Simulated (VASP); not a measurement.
# C (P6_3/mmc) in VASP: single point with r2SCAN

Aim: the single point of C with r2SCAN.

Everything below comes from runs of VASP 6.6.1. Logs are shortened: lines on timing, memory, paths and dates and some standing lists are left out, and cuts for length are marked.

### Step 1. The cell of the first run

It takes space group P6_3/mmc (No. 194, hexagonal). The conventional cell has a = 2.478 Å, b = 2.478 Å, c = 4.127 Å, α = 90.00°, β = 90.00°, γ = 120.00°. C (site symmetry 3m) has 4 C at 1.52 to 1.55 Å within 2.0 Å.

### Step 2. Single point, r2SCAN (5.49 Å³/atom)

POSCAR

```
C
1.0
    2.4779088412      0.0000000000      0.0000000000
   -1.2389544206      2.1459320047      0.0000000000
    0.0000000000      0.0000000000      4.1267566221
C
4
Direct
    0.3333333333      0.6666666667      0.0002313166
    0.6666666667      0.3333333333      0.5002313166
    0.3333333333      0.6666666667      0.3747686834
    0.6666666667      0.3333333333      0.8747686834
```

INCAR.step1

```
SYSTEM = C
PREC = Accurate
ENCUT = 1430
ISMEAR = 0
SIGMA = 0.01
LREAL = .False.
LASPH = .True.
NELM = 120
NBANDS = 16
GGA = PE
ALGO = Normal
EDIFF = 1E-5
LWAVE = .True.
LCHARG = .False.
GGA_COMPAT = .False.
```

INCAR.step2

```
SYSTEM = C
PREC = Accurate
ENCUT = 1430
EDIFF = 1E-6
ISMEAR = 0
SIGMA = 0.01
LREAL = .False.
LASPH = .True.
NELM = 120
ALGO = Normal
ISIF = 2
LWAVE = .False.
LCHARG = .False.
METAGGA = R2SCAN
LMIXTAU = .True.
NBANDS = 16
ISTART = 1
GGA_COMPAT = .False.
```

KPOINTS

```
Automatic mesh
0
Gamma
  9 9 6
  0 0 0
```

Potentials or basis: VASP PAW PBE potentials, release 64 (C_h).

On the command line:

```sh
> cat potpaw_PBE.64/C_h/POTCAR > POTCAR
> cp INCAR.step1 INCAR
> mpirun -np 1 vasp_std > vasp.out
> cp INCAR.step2 INCAR
> mpirun -np 1 vasp_std > vasp.out
```

OUTCAR:

```text
SYSTEM = C
   PREC = Accurate
   ENCUT = 1430
   EDIFF = 1E-6
   ISMEAR = 0
   LREAL = .False.
   LASPH = .True.
   NELM = 120
   ISIF = 2
   METAGGA = R2SCAN
   ISTART = 1

 ion  position               nearest neighbor table
   1  0.333  0.667  0.000-   4 1.52   4 1.52   4 1.52
   2  0.667  0.333  0.500-   3 1.52   3 1.52   3 1.52
   3  0.333  0.667  0.375-   2 1.52   2 1.52   2 1.52
   4  0.667  0.333  0.875-   1 1.52   1 1.52   1 1.52

  LATTYP: Found a hexagonal cell.
 ALAT       =     2.4779088412
 C/A-ratio  =     1.6654190636

  Lattice vectors:

 A1 = (   2.4779088412,   0.0000000000,   0.0000000000)
 A2 = (  -1.2389544206,   2.1459320047,   0.0000000000)
 A3 = (   0.0000000000,   0.0000000000,   4.1267566221)

Analysis of symmetry for initial positions (statically):
=====================================================================
 Subroutine PRICEL returns:
 Original cell was already a primitive cell.

 Routine SETGRP: Setting up the symmetry group for a
 hexagonal supercell.

 Subroutine GETGRP returns: Found 24 space group operations
 (whereof  6 operations were pure point group operations)
 out of a pool of 24 trial point group operations.

The static configuration has the point symmetry C_3v.
 The point group associated with its full space group is D_6h.

Analysis of symmetry for dynamics (positions and initial velocities):
=====================================================================
 Subroutine PRICEL returns:
 Original cell was already a primitive cell.

 Routine SETGRP: Setting up the symmetry group for a
 hexagonal supercell.

 Subroutine GETGRP returns: Found 24 space group operations
 (whereof  6 operations were pure point group operations)
 out of a pool of 24 trial point group operations.

The dynamic configuration has the point symmetry C_3v.
 The point group associated with its full space group is D_6h.

 Subroutine INISYM returns: Found 24 space group operations
 (whereof  6 operations are pure point group operations),
 and found     1 'primitive' translations

----------------------------------------------------------------------------------------

                                     Primitive cell

  volume of cell :      21.9437

  direct lattice vectors                    reciprocal lattice vectors
     2.477908841  0.000000000  0.000000000     0.403566097  0.232998995  0.000000000
    -1.238954421  2.145932005  0.000000000     0.000000000  0.465997990  0.000000000
     0.000000000  0.000000000  4.126756622     0.000000000  0.000000000  0.242321051

  length of vectors
     2.477908841  2.477908841  4.126756622     0.465997990  0.465997990  0.242321051

  position of ions in fractional coordinates (direct lattice)
     0.333333333  0.666666667  0.000231317
     0.666666667  0.333333333  0.500231317
     0.333333333  0.666666667  0.374768683
     0.666666667  0.333333333  0.874768683

  ion indices of the primitive-cell ions
   primitive index   ion index
                 1           1
                 2           2
                 3           3
                 4           4

----------------------------------------------------------------------------------------

 KPOINTS: Automatic mesh

Automatic generation of k-mesh.
 Grid dimensions read from file:
 generate k-points for:    9    9    6

 Generating k-lattice:

  Cartesian coordinates                     Fractional coordinates (reciprocal lattice)
     0.044840677  0.025888777  0.000000000     0.111111111  0.000000000  0.000000000
     0.000000000  0.051777554  0.000000000     0.000000000  0.111111111  0.000000000
     0.000000000  0.000000000  0.040386842     0.000000000  0.000000000  0.166666667

  Length of vectors
     0.051777554  0.051777554  0.040386842

  Shift w.r.t. Gamma in fractional coordinates (k-lattice)
     0.000000000  0.000000000  0.000000000

 Subroutine IBZKPT returns following result:
 ===========================================

 Found     48 irreducible k-points:

 Following reciprocal coordinates:
            Coordinates               Weight
  0.000000  0.000000  0.000000      1.000000
  0.111111  0.000000  0.000000      6.000000
  0.222222 -0.000000  0.000000      6.000000
  0.333333  0.000000  0.000000      6.000000
  0.444444 -0.000000  0.000000      6.000000
  0.111111  0.111111  0.000000      6.000000
[... 16 lines left out ...]
  0.333333  0.222222  0.166667     24.000000
  0.333333  0.333333  0.166667      4.000000
 [... further k-points ...]
   k-points           NKPTS =     48   k-points in BZ     NKDIM =     48   number of bands    NBANDS=     16
   number of dos      NEDOS =    301   number of ions     NIONS =      4
   total plane-waves  NPLWV =  55296
   dimension x,y,z NGX =    32 NGY =   32 NGZ =   54
   dimension x,y,z NGXF=    64 NGYF=   64 NGZF=  108
   ions per type =               4
   NGX,Y,Z   is equivalent  to a cutoff of  21.47, 21.47, 21.75 a.u.
   NGXF,Y,Z  is equivalent  to a cutoff of  42.94, 42.94, 43.51 a.u.
 SYSTEM =  C
   PREC   = accura    normal or accurate (medium, high low for compatibility)
   ISTART =      1    job   : 0-new  1-cont  2-samecut
   ICHARG =      0    charge: 1-file 2-atom 10-const
   ISPIN  =      1    spin polarized calculation?
   LNONCOLLINEAR =      F non collinear calculations
   LSORBIT =      F    spin-orbit coupling
   LASPH  =      T    aspherical Exc in radial PAW
   ENCUT  = 1430.0 eV 105.10 Ry   10.25 a.u.   7.64  7.64 12.72*2*pi/ulx,y,z
   NELM   =    120;   NELMIN=  2; NELMDL=  0     # of ELM steps
   EDIFF  = 0.1E-05   stopping-criterion for ELM
   LREAL  =      F    real-space projection
   EDIFFG = 0.1E-04   stopping-criterion for IOM
   NSW    =      0    number of steps for IOM
   IBRION =     -1    ionic relax: 0-MD 1-quasi-New 2-CG
   NFREE  =      0    steps in history (QN), initial steepest desc. (CG)
   ISIF   =      2    stress and relaxation
   ISYM   =      2    0-nonsym 1-usesym 2-fastsym
   POTIM  = 0.5000    time-step for ionic-motion
   TEBEG  =    0.0;   TEEND  =   0.0 temperature during run
   PSTRESS=    0.0 pullay stress
   NELECT =      16.0000    total number of electrons
   NUPDOWN=      -1.0000    fix difference up-down
   EMIN   =  10.00;   EMAX   =-10.00  energy-range for DOS
   EFERMI =   0.00;   METHOD = LEGACY
   ISMEAR =     0;   SIGMA  =   0.01  broadening in eV -4-tet -1-fermi 0-gaus
   EFERMI_NEDOS =   21; number of points for ismear=-14 and -15
   IALGO  =     38    algorithm
   IMIX   =      4    mixing-type and parameters
     AMIX     =   0.40;   BMIX     =  1.00
     AMIX_MAG =   1.60;   BMIX_MAG =  1.00
  volume/ion in A,a.u.               =       5.49        37.02
  Fermi-wavevector in a.u.,A,eV,Ry     =   1.473482  2.784477 29.540271  2.171149
  Thomas-Fermi vector in A             =   2.588370
   LORBIT       =      0    0 simple, 1 ext, 2 COOP (PROOUT), +10 PAW based schemes
   METAGGA = R2SCAN    functional components
   LHFCALC =     F    Hartree Fock is set to
   AEXX    =    0.0000 exact exchange contribution
   IVDW    =     0    specifies the selected vdW correction
   LEPSILON=     F    determine dielectric tensor
   LRPA    =     F    only Hartree local field effects (RPA)
 non-spin polarized calculation
 Gauss-broadening in eV      SIGMA  =   0.01
  energy-cutoff  :     1430.00
  volume of cell :       21.94
 maximum number of plane-waves:      2738
 NGX is ok and might be reduce to    32

 number of electron      16.0000000 magnetization

 Free energy of the ion-electron system (eV)
  ---------------------------------------------------
  ext. energy  EPLUGINS =         0.00000000
  ---------------------------------------------------
  free energy    TOTEN  =       -39.30536610 eV

  energy without entropy =      -39.30536610  energy(sigma->0) =      -39.30536610

 E-fermi :  11.8013     XC(G=0): -14.4462

 val. band max:       11.7573539830   @ k =   0.0000   0.0000   0.0000
 cond. band min:      15.2465183230   @ k =   0.3333   0.3333   0.0000
 fundamental gap:      3.4891643401
 Fermi energy:        11.8012695595

 k-point     1 :       0.0000    0.0000    0.0000
  band No.  band energies     occupation
      1     -11.7182      2.00000
      2      -5.8018      2.00000
      3      -2.9862      2.00000
      4       8.3884      2.00000
      5       8.3884      2.00000
      6      11.2334      2.00000
[... 8 lines left out ...]
     15      27.2674      0.00000
     16      30.9259      0.00000

 k-point     2 :       0.1111    0.0000    0.0000
  band No.  band energies     occupation
      1     -11.3906      2.00000
      2      -5.5041      2.00000
      3      -2.6841      2.00000
      4       6.8256      2.00000
      5       7.7389      2.00000
      6      10.4131      2.00000
[... 8 lines left out ...]
     15      27.6731      0.00000
     16      29.3270      0.00000

 k-point     3 :       0.2222   -0.0000    0.0000
  band No.  band energies     occupation
      1     -10.4149      2.00000
      2      -4.6162      2.00000
      3      -1.8270      2.00000
      4       3.5973      2.00000
      5       6.4768      2.00000
      6       7.5962      2.00000
[... 8 lines left out ...]
     15      27.3097      0.00000
     16      28.7281      0.00000

 k-point     4 :       0.3333    0.0000    0.0000
  band No.  band energies     occupation
      1      -8.8223      2.00000
      2      -3.1608      2.00000
      3      -1.0463      2.00000
      4       0.7020      2.00000
      5       4.5004      2.00000
      6       5.3905      2.00000
[... 8 lines left out ...]
     15      28.0566      0.00000
     16      29.4034      0.00000

 k-point     5 :       0.4444   -0.0000    0.0000
  band No.  band energies     occupation
      1      -6.7764      2.00000
      2      -3.3590      2.00000
      3      -1.2479      2.00000
      4       1.4402      2.00000
      5       1.6872      2.00000
      6       4.7968      2.00000
[... 8 lines left out ...]
     15      29.6987      0.00000
     16      31.3178      0.00000

 k-point     6 :       0.1111    0.1111    0.0000
  band No.  band energies     occupation
      1     -10.7388      2.00000
      2      -4.9112      2.00000
      3      -2.1015      2.00000
      4       4.8219      2.00000
      5       6.3326      2.00000
      6       8.6378      2.00000
[... 8 lines left out ...]
     15      28.1296      0.00000
     16      28.5303      0.00000
[... 267 lines left out ...]
 k-point    21 :       0.4444    0.1111    0.1667
  band No.  band energies     occupation
      1      -5.7106      2.00000
      2      -3.7922      2.00000
      3      -1.3931      2.00000
      4       0.3602      2.00000
      5       2.9321      2.00000
      6       3.9514      2.00000
[... 8 lines left out ...]
     15      29.0503      0.00000
     16      31.4274      0.00000

 k-point    22 :       0.2222    0.2222    0.1667
  band No.  band energies     occupation
      1      -7.6950      2.00000
      2      -3.3924      2.00000
      3      -0.4526      2.00000
      4       2.2918      2.00000
      5       2.4750      2.00000
      6       3.6244      2.00000
[... 8 lines left out ...]
     15      26.5197      0.00000
     16      29.2423      0.00000

 k-point    23 :       0.3333    0.2222    0.1667
  band No.  band energies     occupation
      1      -5.6964      2.00000
      2      -2.8175      2.00000
      3      -1.3039      2.00000
      4       1.1716      2.00000
      5       1.5131      2.00000
      6       3.6196      2.00000
[... 8 lines left out ...]
     15      28.2323      0.00000
     16      29.7089      0.00000

 k-point    24 :       0.3333    0.3333    0.1667
  band No.  band energies     occupation
      1      -3.9204      2.00000
      2      -3.9204      2.00000
      3      -0.0281      2.00000
      4       0.3278      2.00000
      5       0.3278      2.00000
      6       3.6606      2.00000
[... 8 lines left out ...]
     15      28.7068      0.00000
     16      28.7068      0.00000

 [... further k-points ...]

------------------------ aborting loop because EDIFF is reached ----------------------------------------

  FORCE on cell =-STRESS in cart. coord.  units (eV):
  Direction    XX          YY          ZZ          XY          YZ          ZX
  --------------------------------------------------------------------------------------
  -------------------------------------------------------------------------------------
  Total        1.8942934      1.8942934      1.9265984      0.0000000     -0.0000000     -0.0000000
  in kB      138.3081226    138.3081226    140.6668065      0.0000000     -0.0000000     -0.0000000
  external PRESSURE =     139.0943506 kB  Pullay stress =       0.0000000 kB

 VOLUME and BASIS-vectors are now :
 -----------------------------------------------------------------------------
  energy-cutoff  :     1430.00
  volume of cell :       21.94
      direct lattice vectors                 reciprocal lattice vectors
     2.477908841  0.000000000  0.000000000     0.403566097  0.232998995  0.000000000
    -1.238954421  2.145932005  0.000000000     0.000000000  0.465997990  0.000000000
     0.000000000  0.000000000  4.126756622     0.000000000  0.000000000  0.242321051

 POSITION                                       TOTAL-FORCE (eV/Angst)
 -----------------------------------------------------------------------------------
     -0.00000      1.43062      0.00095        -0.000000     -0.000000      0.035672
      1.23895      0.71531      2.06433         0.000000      0.000000      0.035672
     -0.00000      1.43062      1.54658        -0.000000     -0.000000     -0.035672
      1.23895      0.71531      3.60996        -0.000000      0.000000     -0.035672
 -----------------------------------------------------------------------------------
    total drift:                               -0.000000      0.000000     -0.000115

  FREE ENERGIE OF THE ION-ELECTRON SYSTEM (eV)
  ---------------------------------------------------
  free  energy   TOTEN  =       -39.3053660961 eV

  energy  without entropy=      -39.3053660961  energy(sigma->0) =      -39.30536610
```

Wall time 3 min (1 thread of AMD EPYC 7R13 (Zen 3), shared host); peak memory 0.22 GiB.

Results:

```
Free energy            : -39.3054 eV
Pressure               : 13.9 GPa
Largest force          : 0.036 eV/Å
Band gap on the k mesh : 3.49 eV (least direct gap 5.29 eV)
```

Forces on the atoms (eV/Å):
```
C    0.000  0.000  0.036
C    0.000  0.000  0.036
C    0.000  0.000 -0.036
C    0.000  0.000 -0.036
```

Caveat: the cell stands under pressure; the PAW data sets were made with another functional, which shifts forces and pressure a little. A k mesh can miss the band edges.
